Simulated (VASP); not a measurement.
# ZnS (F-43m) in VASP: notebook

The runs below take ZnS through single point, with PBEsol, r2SCAN.

Everything below comes from runs of VASP 6.6.1. Logs are shortened: lines on timing, memory, paths and dates and some standing lists are left out, and cuts for length are marked.

### 1 The cell of the first run

Symmetry: F-43m, No. 216, cubic system. Conventional cell: a = 5.356 Å, b = 5.356 Å, c = 5.356 Å, α = 90.00°, β = 90.00°, γ = 90.00°. Zn (site symmetry -43m) has 4 S at 2.32 Å within 3.1 Å. Within 3.1 Å of S (site symmetry -43m) lie 4 Zn at 2.32 Å.

### 2 Single point, PBEsol

INCAR

```
SYSTEM = ZnS
  PREC = Accurate
  ENCUT = 400
  EDIFF = 1E-6
  ISMEAR = -1
  SIGMA = 0.05
  LREAL = .FALSE.
  LASPH = .TRUE.
  NELM = 120
  ALGO = Normal
  ISIF = 2
  LWAVE = .FALSE.
  LCHARG = .FALSE.
  GGA = PS
  NBANDS = 26
  GGA_COMPAT = .FALSE.
```

KPOINTS

```
regular mesh
0
G
  6 4 6
  0 0 0
```

POSCAR

```
ZnS
1.0
    2.6781340000     -2.6781340000      0.0000000000
    0.0000000000      0.0000000000      5.3562680000
   -2.6781340000     -2.6781340000      0.0000000000
Zn S
2 2
Direct
    0.0000000000      0.0000000000      0.0000000000
    0.5000000000      0.5000000000      0.5000000000
    0.0000000000      0.2500000000      0.5000000000
    0.5000000000      0.7500000000      0.0000000000
```

Potentials or basis: VASP PAW PBE potentials, release 64 (Zn, S).

On the command line:

```sh
$ cat potpaw_PBE.64/Zn/POTCAR potpaw_PBE.64/S/POTCAR > POTCAR
$ mpirun -np 1 vasp_std > vasp.out
```

OUTCAR:

```text
SYSTEM = ZnS
   PREC = Accurate
   ENCUT = 400
   EDIFF = 1E-6
   ISMEAR = -1
   LREAL = .FALSE.
   LASPH = .TRUE.
   NELM = 120
   ISIF = 2
   GGA = PS

 ion  position               nearest neighbor table
   1  0.000  0.000  0.000-   3 2.32   4 2.32   3 2.32   4 2.32
   2  0.500  0.500  0.500-   3 2.32   4 2.32   4 2.32   3 2.32
   3  0.000  0.250  0.500-   1 2.32   2 2.32   1 2.32   2 2.32
   4  0.500  0.750  0.000-   1 2.32   2 2.32   2 2.32   1 2.32

  LATTYP: Found a simple tetragonal cell.
 ALAT       =     3.7874534247
 C/A-ratio  =     1.4142135624

  Lattice vectors:

 A1 = (  -2.6781340000,   2.6781340000,   0.0000000000)
 A2 = (  -2.6781340000,  -2.6781340000,   0.0000000000)
 A3 = (   0.0000000000,   0.0000000000,   5.3562680000)

Analysis of symmetry for initial positions (statically):
=====================================================================
 Subroutine PRICEL returns following result:

  LATTYP: Found a face centered cubic cell.
 ALAT       =     5.3562680000

  Lattice vectors:

 A1 = (  -2.6781340000,   0.0000000000,   2.6781340000)
 A2 = (  -2.6781340000,  -2.6781340000,   0.0000000000)
 A3 = (   0.0000000000,  -2.6781340000,   2.6781340000)

   2 primitive cells build up your supercell.

 Routine SETGRP: Setting up the symmetry group for a
 simple tetragonal supercell.

 Subroutine GETGRP returns: Found  8 space group operations
 (whereof  8 operations were pure point group operations)
 out of a pool of 16 trial point group operations.

The static configuration has the point symmetry D_2d.

Analysis of symmetry for dynamics (positions and initial velocities):
=====================================================================
 Subroutine PRICEL returns following result:

  LATTYP: Found a face centered cubic cell.
 ALAT       =     5.3562680000

  Lattice vectors:

 A1 = (  -2.6781340000,   0.0000000000,   2.6781340000)
 A2 = (  -2.6781340000,  -2.6781340000,   0.0000000000)
 A3 = (   0.0000000000,  -2.6781340000,   2.6781340000)

   2 primitive cells build up your supercell.

 Routine SETGRP: Setting up the symmetry group for a
 simple tetragonal supercell.

 Subroutine GETGRP returns: Found  8 space group operations
 (whereof  8 operations were pure point group operations)
 out of a pool of 16 trial point group operations.

The dynamic configuration has the point symmetry D_2d.

 Subroutine INISYM returns: Found  8 space group operations
 (whereof  8 operations are pure point group operations),
 and found     2 'primitive' translations

----------------------------------------------------------------------------------------

                                     Primitive cell

  volume of cell :      38.4173

  direct lattice vectors                    reciprocal lattice vectors
    -2.678134000  0.000000000  2.678134000    -0.186697156  0.186697156  0.186697156
    -2.678134000 -2.678134000  0.000000000    -0.186697156 -0.186697156 -0.186697156
     0.000000000 -2.678134000  2.678134000     0.186697156 -0.186697156  0.186697156

  length of vectors
     3.787453425  3.787453425  3.787453425     0.323368959  0.323368959  0.323368959

  position of ions in fractional coordinates (direct lattice)
     0.000000000  0.000000000  0.000000000
     0.250000000  0.250000000  0.250000000

  ion indices of the primitive-cell ions
   primitive index   ion index
                 1           1
                 2           3

----------------------------------------------------------------------------------------

 KPOINTS: regular mesh

Automatic generation of k-mesh.
 Grid dimensions read from file:
 generate k-points for:    6    4    6

 Generating k-lattice:

  Cartesian coordinates                     Fractional coordinates (reciprocal lattice)
     0.031116193 -0.031116193  0.000000000     0.166666667  0.000000000  0.000000000
     0.000000000  0.000000000  0.046674289     0.000000000  0.250000000  0.000000000
    -0.031116193 -0.031116193  0.000000000     0.000000000  0.000000000  0.166666667

  Length of vectors
     0.044004942  0.046674289  0.044004942

  Shift w.r.t. Gamma in fractional coordinates (k-lattice)
     0.000000000  0.000000000  0.000000000

 Subroutine IBZKPT returns following result:
 ===========================================

 Found     30 irreducible k-points:

 Following reciprocal coordinates:
            Coordinates               Weight
  0.000000  0.000000  0.000000      1.000000
  0.166667  0.000000  0.000000      4.000000
  0.333333  0.000000  0.000000      4.000000
  0.500000  0.000000  0.000000      2.000000
  0.000000  0.250000  0.000000      2.000000
  0.166667  0.250000  0.000000      8.000000
[... 16 lines left out ...]
  0.500000  0.000000  0.333333      4.000000
  0.333333  0.250000  0.333333      8.000000
 [... further k-points ...]
   k-points           NKPTS =     30   k-points in BZ     NKDIM =     30   number of bands    NBANDS=     26
   number of dos      NEDOS =    301   number of ions     NIONS =      4
   total plane-waves  NPLWV =  28224
   dimension x,y,z NGX =    28 NGY =   36 NGZ =   28
   dimension x,y,z NGXF=    56 NGYF=   72 NGZF=   56
   ions per type =               2   2
   NGX,Y,Z   is equivalent  to a cutoff of  12.29, 11.17, 12.29 a.u.
   NGXF,Y,Z  is equivalent  to a cutoff of  24.58, 22.35, 24.58 a.u.
 SYSTEM =  ZnS
   PREC   = accura    normal or accurate (medium, high low for compatibility)
   ISTART =      0    job   : 0-new  1-cont  2-samecut
   ICHARG =      2    charge: 1-file 2-atom 10-const
   ISPIN  =      1    spin polarized calculation?
   LNONCOLLINEAR =      F non collinear calculations
   LSORBIT =      F    spin-orbit coupling
   LASPH  =      T    aspherical Exc in radial PAW
   ENCUT  =  400.0 eV  29.40 Ry    5.42 a.u.   6.18  8.73  6.18*2*pi/ulx,y,z
   NELM   =    120;   NELMIN=  2; NELMDL= -5     # of ELM steps
   EDIFF  = 0.1E-05   stopping-criterion for ELM
   LREAL  =      F    real-space projection
   EDIFFG = 0.1E-04   stopping-criterion for IOM
   NSW    =      0    number of steps for IOM
   IBRION =     -1    ionic relax: 0-MD 1-quasi-New 2-CG
   NFREE  =      0    steps in history (QN), initial steepest desc. (CG)
   ISIF   =      2    stress and relaxation
   ISYM   =      2    0-nonsym 1-usesym 2-fastsym
   POTIM  = 0.5000    time-step for ionic-motion
   TEBEG  =    0.0;   TEEND  =   0.0 temperature during run
   PSTRESS=    0.0 pullay stress
   NELECT =      36.0000    total number of electrons
   NUPDOWN=      -1.0000    fix difference up-down
   EMIN   =  10.00;   EMAX   =-10.00  energy-range for DOS
   EFERMI =   0.00;   METHOD = LEGACY
   ISMEAR =    -1;   SIGMA  =   0.05  broadening in eV -4-tet -1-fermi 0-gaus
   EFERMI_NEDOS =   21; number of points for ismear=-14 and -15
   IALGO  =     38    algorithm
   IMIX   =      4    mixing-type and parameters
     AMIX     =   0.40;   BMIX     =  1.00
     AMIX_MAG =   1.60;   BMIX_MAG =  1.00
  volume/ion in A,a.u.               =      19.21       129.63
  Fermi-wavevector in a.u.,A,eV,Ry     =   1.271520  2.402825 21.997415  1.616764
  Thomas-Fermi vector in A             =   2.404449
   LORBIT       =      0    0 simple, 1 ext, 2 COOP (PROOUT), +10 PAW based schemes
   GGA     = PS    functional components
   LHFCALC =     F    Hartree Fock is set to
   AEXX    =    0.0000 exact exchange contribution
   IVDW    =     0    specifies the selected vdW correction
   LEPSILON=     F    determine dielectric tensor
   LRPA    =     F    only Hartree local field effects (RPA)
 non-spin polarized calculation
  energy-cutoff  :      400.00
  volume of cell :       76.83
 maximum number of plane-waves:      1426
 NGX is ok and might be reduce to    28

 number of electron      35.9999975 magnetization

 Free energy of the ion-electron system (eV)
  ---------------------------------------------------
  ext. energy  EPLUGINS =         0.00000000
  ---------------------------------------------------
  free energy    TOTEN  =       -15.17150436 eV

  energy without entropy =      -15.17150436  energy(sigma->0) =      -15.17150436

 E-fermi :   3.3000     XC(G=0):  -9.9756

 val. band max:        2.2669835035   @ k =   0.0000   0.0000   0.0000
 cond. band min:       4.3582346012   @ k =   0.0000   0.0000   0.0000
 fundamental gap:      2.0912510977
 Fermi energy:         3.2999784008

 k-point     1 :       0.0000    0.0000    0.0000
  band No.  band energies     occupation
      1     -11.0797      2.00000
      2      -9.7476      2.00000
      3      -4.2815      2.00000
      4      -4.2148      2.00000
      5      -4.2148      2.00000
      6      -4.2147      2.00000
[... 18 lines left out ...]
     25      13.2878      0.00000
     26      14.0346      0.00000

 k-point     2 :       0.1667    0.0000    0.0000
  band No.  band energies     occupation
      1     -10.9329      2.00000
      2      -9.7509      2.00000
      3      -4.2217      2.00000
      4      -4.2038      2.00000
      5      -4.1912      2.00000
      6      -4.1808      2.00000
[... 18 lines left out ...]
     25      12.2451      0.00000
     26      12.9305      0.00000

 k-point     3 :       0.3333    0.0000    0.0000
  band No.  band energies     occupation
      1     -10.5519      2.00000
      2      -9.8324      2.00000
      3      -4.1839      2.00000
      4      -4.1299      2.00000
      5      -4.1151      2.00000
      6      -4.1124      2.00000
[... 18 lines left out ...]
     25      10.9913      0.00000
     26      11.2777      0.00000

 k-point     4 :       0.5000    0.0000    0.0000
  band No.  band energies     occupation
      1     -10.1140      2.00000
      2     -10.1140      2.00000
      3      -4.0891      2.00000
      4      -4.0891      2.00000
      5      -4.0473      2.00000
      6      -4.0473      2.00000
[... 18 lines left out ...]
     25      10.1147      0.00000
     26      10.1147      0.00000
[... 496 lines left out ...]
      1     -10.1335      2.00000
      2      -9.7427      2.00000
      3      -4.2940      2.00000
      4      -4.1402      2.00000
      5      -3.9636      2.00000
      6      -3.9635      2.00000
[... 18 lines left out ...]
     25      11.6446      0.00000
     26      12.0947      0.00000

 k-point    23 :       0.5000    0.0000    0.3333
  band No.  band energies     occupation
      1      -9.8459      2.00000
      2      -9.8459      2.00000
      3      -4.2407      2.00000
      4      -4.2407      2.00000
      5      -3.9069      2.00000
      6      -3.9069      2.00000
[... 18 lines left out ...]
     25      13.3495      0.00000
     26      13.3738      0.00000

 k-point    24 :       0.3333    0.2500    0.3333
  band No.  band energies     occupation
      1     -10.0717      2.00000
      2      -9.7945      2.00000
      3      -4.1986      2.00000
      4      -4.1238      2.00000
      5      -4.0070      2.00000
      6      -3.9375      2.00000
[... 18 lines left out ...]
     25      11.6743      0.00000
     26      12.0332      0.00000

 [... further k-points ...]
[... 5 lines left out ...]
  --------------------------------------------------------------------------------------
  -------------------------------------------------------------------------------------
  Total       -0.0119962     -0.0119962     -0.0249339      0.0000000      0.0000000      0.0000000
  in kB       -0.2501484     -0.2501484     -0.5199280      0.0000000      0.0000000      0.0000000
  external PRESSURE =      -0.3400749 kB  Pullay stress =       0.0000000 kB

 VOLUME and BASIS-vectors are now :
 -----------------------------------------------------------------------------
  energy-cutoff  :      400.00
  volume of cell :       76.83
      direct lattice vectors                 reciprocal lattice vectors
     2.678134000 -2.678134000  0.000000000     0.186697156 -0.186697156  0.000000000
     0.000000000  0.000000000  5.356268000     0.000000000  0.000000000  0.186697156
    -2.678134000 -2.678134000  0.000000000    -0.186697156 -0.186697156  0.000000000

 POSITION                                       TOTAL-FORCE (eV/Angst)
 -----------------------------------------------------------------------------------
      0.00000      0.00000      0.00000         0.000000     -0.000000     -0.000000
      0.00000     -2.67813      2.67813         0.000000     -0.000000     -0.000000
     -1.33907     -1.33907      1.33907        -0.000000      0.000000      0.000000
      1.33907     -1.33907      4.01720        -0.000000      0.000000      0.000000
 -----------------------------------------------------------------------------------
    total drift:                               -0.000000     -0.000000     -0.000003

  FREE ENERGIE OF THE ION-ELECTRON SYSTEM (eV)
  ---------------------------------------------------
  free  energy   TOTEN  =       -15.1715043645 eV

  energy  without entropy=      -15.1715043644  energy(sigma->0) =      -15.17150436
```

Wall time 57 s (1 thread of Intel Xeon 8481C, shared host); peak memory 0.18 GiB.

What came out:

| Item | Value |
| --- | --- |
| Free energy | -15.1715 eV |
| Pressure | 0.0 GPa |
| Band gap on the k mesh | 2.09 eV |

Levels at points of the mesh, in eV from the valence-band top:
| k point | band 14 | band 15 | band 16 | band 17 | band 18 | band 19 | band 20 | band 21 | band 22 | band 23 |
| --- | --- | --- | --- | --- | --- | --- | --- | --- | --- | --- |
| (0.00, 0.00, 0.00) | -2.35 | -2.35 | 0.00 | 0.00 | 0.00 | 2.09 | 3.18 | 3.96 | 6.29 | 6.29 |
| (0.50, 0.00, 0.00) | -4.09 | -2.66 | -2.66 | -0.96 | -0.96 | 4.82 | 4.82 | 6.58 | 6.58 | 7.21 |
| (0.00, 0.50, 0.00) | -2.64 | -1.31 | -1.31 | -1.31 | -1.31 | 4.32 | 4.32 | 4.56 | 4.56 | 8.52 |
| (0.50, 0.50, 0.00) | -5.54 | -0.92 | -0.92 | -0.92 | -0.92 | 3.24 | 3.24 | 6.82 | 6.82 | 6.82 |
| (0.50, 0.00, 0.50) | -4.71 | -2.35 | -2.35 | -2.35 | -2.35 | 3.18 | 3.18 | 3.96 | 3.96 | 11.02 |
| (0.50, 0.50, 0.50) | -4.77 | -2.94 | -2.94 | -2.87 | -2.87 | 5.56 | 5.56 | 6.11 | 6.11 | 7.81 |

Caveat: the PAW data sets were made with another functional, which shifts forces and pressure a little.

(Continued in part 2 of 2.)
